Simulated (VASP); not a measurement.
# SnMo (Fm-3m) in VASP: notebook, part 2 of 2

VASP 6.6.1.

### 3 Single point, PBE

This run uses another cell than the first one, of 26.64 Å³/atom.

The input, INCAR:

```
SYSTEM = SnMo
PREC = Accurate
ENCUT = 500
EDIFF = 1E-6
ISMEAR = 0
SIGMA = 0.1
LREAL = .False.
LASPH = .True.
NELM = 120
ALGO = Normal
ISIF = 2
LWAVE = .False.
LCHARG = .True.
GGA = PE
LELF = .True.
LVHAR = .True.
NBANDS = 21
GGA_COMPAT = .False.
```

The input, KPOINTS:

```
regular mesh
0
Gamma
  6 6 6
  0 0 0
```

The input, POSCAR:

```
SnMo
1.0
    0.0000000000      2.9866937200      2.9866937200
    2.9866937200      0.0000000000      2.9866937200
    2.9866937200      2.9866937200      0.0000000000
Sn Mo
1 1
Direct
    0.0000000000      0.0000000000      0.0000000000
    0.5000000000      0.5000000000      0.5000000000
```

Potentials or basis: VASP PAW PBE potentials, release 64 (Sn_d, Mo_sv).

On the command line:

```bash
$ cat potpaw_PBE.64/Sn_d/POTCAR potpaw_PBE.64/Mo_sv/POTCAR > POTCAR
$ mpirun -np 1 vasp_std > vasp.out
```

OUTCAR:

```text
SYSTEM = SnMo
   PREC = Accurate
   ENCUT = 500
   EDIFF = 1E-6
   ISMEAR = 0
   LREAL = .False.
   LASPH = .True.
   NELM = 120
   ISIF = 2
   GGA = PE

 ion  position               nearest neighbor table
   1  0.000  0.000  0.000-   2 2.99   2 2.99   2 2.99   2 2.99   2 2.99   2 2.99
   2  0.500  0.500  0.500-   1 2.99   1 2.99   1 2.99   1 2.99   1 2.99   1 2.99

  LATTYP: Found a face centered cubic cell.
 ALAT       =     5.9733874400

  Lattice vectors:

 A1 = (   0.0000000000,   2.9866937200,   2.9866937200)
 A2 = (   2.9866937200,   0.0000000000,   2.9866937200)
 A3 = (   2.9866937200,   2.9866937200,   0.0000000000)

Analysis of symmetry for initial positions (statically):
=====================================================================
 Subroutine PRICEL returns:
 Original cell was already a primitive cell.

 Routine SETGRP: Setting up the symmetry group for a
 face centered cubic supercell.

 Subroutine GETGRP returns: Found 48 space group operations
 (whereof 48 operations were pure point group operations)
 out of a pool of 48 trial point group operations.

The static configuration has the point symmetry O_h .

Analysis of symmetry for dynamics (positions and initial velocities):
=====================================================================
 Subroutine PRICEL returns:
 Original cell was already a primitive cell.

 Routine SETGRP: Setting up the symmetry group for a
 face centered cubic supercell.

 Subroutine GETGRP returns: Found 48 space group operations
 (whereof 48 operations were pure point group operations)
 out of a pool of 48 trial point group operations.

The dynamic configuration has the point symmetry O_h .

 Subroutine INISYM returns: Found 48 space group operations
 (whereof 48 operations are pure point group operations),
 and found     1 'primitive' translations

----------------------------------------------------------------------------------------

                                     Primitive cell

  volume of cell :      53.2846

  direct lattice vectors                    reciprocal lattice vectors
     0.000000000  2.986693720  2.986693720    -0.167409198  0.167409198  0.167409198
     2.986693720  0.000000000  2.986693720     0.167409198 -0.167409198  0.167409198
     2.986693720  2.986693720  0.000000000     0.167409198  0.167409198 -0.167409198

  length of vectors
     4.223822765  4.223822765  4.223822765     0.289961236  0.289961236  0.289961236

  position of ions in fractional coordinates (direct lattice)
     0.000000000  0.000000000  0.000000000
     0.500000000  0.500000000  0.500000000

  ion indices of the primitive-cell ions
   primitive index   ion index
                 1           1
                 2           2

----------------------------------------------------------------------------------------

 KPOINTS: regular mesh

Automatic generation of k-mesh.
 Grid dimensions read from file:
 generate k-points for:    6    6    6

 Generating k-lattice:

  Cartesian coordinates                     Fractional coordinates (reciprocal lattice)
    -0.027901533  0.027901533  0.027901533     0.166666667  0.000000000  0.000000000
     0.027901533 -0.027901533  0.027901533     0.000000000  0.166666667  0.000000000
     0.027901533  0.027901533 -0.027901533     0.000000000  0.000000000  0.166666667

  Length of vectors
     0.048326873  0.048326873  0.048326873

  Shift w.r.t. Gamma in fractional coordinates (k-lattice)
     0.000000000  0.000000000  0.000000000

 Subroutine IBZKPT returns following result:
 ===========================================

 Found     16 irreducible k-points:

 Following reciprocal coordinates:
            Coordinates               Weight
  0.000000  0.000000  0.000000      1.000000
  0.166667  0.000000  0.000000      8.000000
  0.333333  0.000000  0.000000      8.000000
  0.500000  0.000000  0.000000      4.000000
  0.166667  0.166667  0.000000      6.000000
  0.333333  0.166667  0.000000     24.000000
[... 8 lines left out ...]
 -0.333333  0.333333  0.166667     24.000000
 -0.333333  0.500000  0.166667     12.000000
   k-points           NKPTS =     16   k-points in BZ     NKDIM =     16   number of bands    NBANDS=     21
   number of dos      NEDOS =    301   number of ions     NIONS =      2
   total plane-waves  NPLWV =  32768
   dimension x,y,z NGX =    32 NGY =   32 NGZ =   32
   dimension x,y,z NGXF=    64 NGYF=   64 NGZF=   64
   ions per type =               1   1
   NGX,Y,Z   is equivalent  to a cutoff of  12.59, 12.59, 12.59 a.u.
   NGXF,Y,Z  is equivalent  to a cutoff of  25.19, 25.19, 25.19 a.u.
 SYSTEM =  SnMo
   PREC   = accura    normal or accurate (medium, high low for compatibility)
   ISTART =      0    job   : 0-new  1-cont  2-samecut
   ICHARG =      2    charge: 1-file 2-atom 10-const
   ISPIN  =      1    spin polarized calculation?
   LNONCOLLINEAR =      F non collinear calculations
   LSORBIT =      F    spin-orbit coupling
   LASPH  =      T    aspherical Exc in radial PAW
   ENCUT  =  500.0 eV  36.75 Ry    6.06 a.u.   7.70  7.70  7.70*2*pi/ulx,y,z
   NELM   =    120;   NELMIN=  2; NELMDL= -5     # of ELM steps
   EDIFF  = 0.1E-05   stopping-criterion for ELM
   LREAL  =      F    real-space projection
   EDIFFG = 0.1E-04   stopping-criterion for IOM
   NSW    =      0    number of steps for IOM
   IBRION =     -1    ionic relax: 0-MD 1-quasi-New 2-CG
   NFREE  =      0    steps in history (QN), initial steepest desc. (CG)
   ISIF   =      2    stress and relaxation
   ISYM   =      2    0-nonsym 1-usesym 2-fastsym
   POTIM  = 0.5000    time-step for ionic-motion
   TEBEG  =    0.0;   TEEND  =   0.0 temperature during run
   PSTRESS=    0.0 pullay stress
   NELECT =      28.0000    total number of electrons
   NUPDOWN=      -1.0000    fix difference up-down
   EMIN   =  10.00;   EMAX   =-10.00  energy-range for DOS
   EFERMI =   0.00;   METHOD = LEGACY
   ISMEAR =     0;   SIGMA  =   0.10  broadening in eV -4-tet -1-fermi 0-gaus
   EFERMI_NEDOS =   21; number of points for ismear=-14 and -15
   IALGO  =     38    algorithm
   IMIX   =      4    mixing-type and parameters
     AMIX     =   0.40;   BMIX     =  1.00
     AMIX_MAG =   1.60;   BMIX_MAG =  1.00
  volume/ion in A,a.u.               =      26.64       179.79
  Fermi-wavevector in a.u.,A,eV,Ry     =   1.321073  2.496466 23.745349  1.745234
  Thomas-Fermi vector in A             =   2.450853
   LORBIT       =      0    0 simple, 1 ext, 2 COOP (PROOUT), +10 PAW based schemes
   GGA     = PE    functional components
   LHFCALC =     F    Hartree Fock is set to
   AEXX    =    0.0000 exact exchange contribution
   IVDW    =     0    specifies the selected vdW correction
   LEPSILON=     F    determine dielectric tensor
   LRPA    =     F    only Hartree local field effects (RPA)
 non-spin polarized calculation
 Gauss-broadening in eV      SIGMA  =   0.10
  energy-cutoff  :      500.00
  volume of cell :       53.28
 maximum number of plane-waves:      1363
   NGX = 15   NGY = 15   NGZ = 15

 number of electron      28.0000011 magnetization

 Free energy of the ion-electron system (eV)
  ---------------------------------------------------
  ext. energy  EPLUGINS =         0.00000000
  ---------------------------------------------------
  free energy    TOTEN  =       -12.24076543 eV

  energy without entropy =      -12.21577125  energy(sigma->0) =      -12.22826834

 E-fermi :   6.8104     XC(G=0): -10.4117

 val. band max:        6.7934727016   @ k =  -0.3333   0.3333   0.0000
 cond. band min:       6.9116600268   @ k =  -0.3333   0.3333   0.1667
 fundamental gap:      0.1181873251
 Fermi energy:         6.8104223518

 k-point     1 :       0.0000    0.0000    0.0000
  band No.  band energies     occupation
      1     -54.2258      2.00000
      2     -28.2888      2.00000
      3     -28.2888      2.00000
      4     -28.2888      2.00000
      5     -14.2071      2.00000
      6     -14.2071      2.00000
[... 13 lines left out ...]
     20      14.4223      0.00000
     21      17.4964      0.00000
[... 337 lines left out ...]
 k-point    16 :      -0.3333    0.5000    0.1667
  band No.  band energies     occupation
      1     -54.2248      2.00000
      2     -28.3021      2.00000
      3     -28.2976      2.00000
      4     -28.2964      2.00000
      5     -14.2063      2.00000
      6     -14.1924      2.00000
[... 13 lines left out ...]
     20      15.0106      0.00000
     21      16.9543      0.00000

------------------------ aborting loop because EDIFF is reached ----------------------------------------

  FORCE on cell =-STRESS in cart. coord.  units (eV):
  Direction    XX          YY          ZZ          XY          YZ          ZX
  --------------------------------------------------------------------------------------
  -------------------------------------------------------------------------------------
  Total       -5.4266547     -5.4266547     -5.4266547     -0.0000000     -0.0000000     -0.0000000
  in kB     -163.1701492   -163.1701492   -163.1701492     -0.0000000     -0.0000000     -0.0000000
  external PRESSURE =    -163.1701492 kB  Pullay stress =       0.0000000 kB

 VOLUME and BASIS-vectors are now :
 -----------------------------------------------------------------------------
  energy-cutoff  :      500.00
  volume of cell :       53.28
      direct lattice vectors                 reciprocal lattice vectors
     0.000000000  2.986693720  2.986693720    -0.167409198  0.167409198  0.167409198
     2.986693720  0.000000000  2.986693720     0.167409198 -0.167409198  0.167409198
     2.986693720  2.986693720  0.000000000     0.167409198  0.167409198 -0.167409198

 POSITION                                       TOTAL-FORCE (eV/Angst)
 -----------------------------------------------------------------------------------
      0.00000      0.00000      0.00000         0.000000      0.000000      0.000000
      2.98669      2.98669      2.98669        -0.000000     -0.000000      0.000000
 -----------------------------------------------------------------------------------
    total drift:                                0.000000     -0.000000      0.000000

  FREE ENERGIE OF THE ION-ELECTRON SYSTEM (eV)
  ---------------------------------------------------
  free  energy   TOTEN  =       -12.2407654340 eV

  energy  without entropy=      -12.2157712473  energy(sigma->0) =      -12.22826834
```

OSZICAR:

```text
N       E                     dE             d eps       ncg     rms          rms(c)
DAV:   1     0.273072590786E+03    0.27307E+03   -0.15242E+04   735   0.171E+03
DAV:   2     0.683323902507E+01   -0.26624E+03   -0.25875E+03   687   0.491E+02
DAV:   3    -0.125191780913E+02   -0.19352E+02   -0.18791E+02   812   0.116E+02
DAV:   4    -0.130365863774E+02   -0.51741E+00   -0.51516E+00   727   0.199E+01
DAV:   5    -0.130520938077E+02   -0.15507E-01   -0.15505E-01   859   0.361E+00    0.679E+00
DAV:   6    -0.124818630574E+02    0.57023E+00   -0.59452E+00   697   0.119E+01    0.311E+00
DAV:   7    -0.122447875147E+02    0.23708E+00   -0.10731E+00   752   0.670E+00    0.127E+00
DAV:   8    -0.122403642404E+02    0.44233E-02   -0.43031E-02   811   0.183E+00    0.329E-01
DAV:   9    -0.122407564670E+02   -0.39223E-03   -0.15161E-03   778   0.318E-01    0.109E-01
DAV:  10    -0.122407628795E+02   -0.64125E-05   -0.58740E-04   876   0.256E-01    0.314E-02
DAV:  11    -0.122407677979E+02   -0.49184E-05   -0.41815E-05   712   0.487E-02    0.128E-02
DAV:  12    -0.122407656033E+02    0.21946E-05   -0.44826E-06   657   0.136E-02    0.194E-03
DAV:  13    -0.122407654340E+02    0.16931E-06   -0.57778E-07   421   0.531E-03
   1 F= -.12240765E+02 E0= -.12228268E+02  d E =-.249942E-01
```

stdout:

```text
POSCAR found type information on POSCAR SnMo
 POSCAR found :  2 types and       2 ions
 scaLAPACK will be used
 LDA part: xc-table for (Slater+PW92), standard interpolation
 POSCAR, INCAR and KPOINTS ok, starting setup
 FFT: planning ... GRIDC
 FFT: planning ... GRID_SOFT
 FFT: planning ... GRID
 WAVECAR not read
 entering main loop
```

Wall time 20 s (1 thread of Intel Xeon 8481C, shared host); peak memory 0.18 GiB.

Results:

* Free energy: -12.2408 eV
* Pressure: -16.3 GPa
* Band gap on the k mesh: zero (bands 14 and 15 overlap by 0.91 eV)

Levels at points of the mesh, in eV from the Fermi level:
```csv
k point,band 12,band 13,band 14,band 15,band 16,band 17
"(0.00, 0.00, 0.00)",-0.71,-0.71,-0.45,-0.45,2.60,2.60
"(0.50, 0.00, 0.00)",-2.05,-2.05,0.11,0.11,0.63,4.60
"(0.50, 0.50, 0.00)",-1.54,-0.05,0.21,0.21,0.42,0.42
```

Caveat: the cell stands under tension; spin-orbit coupling is left out, which moves the levels of the heavy elements.

The gap in the log of VASP goes by the Fermi energy; the results here count the filled bands.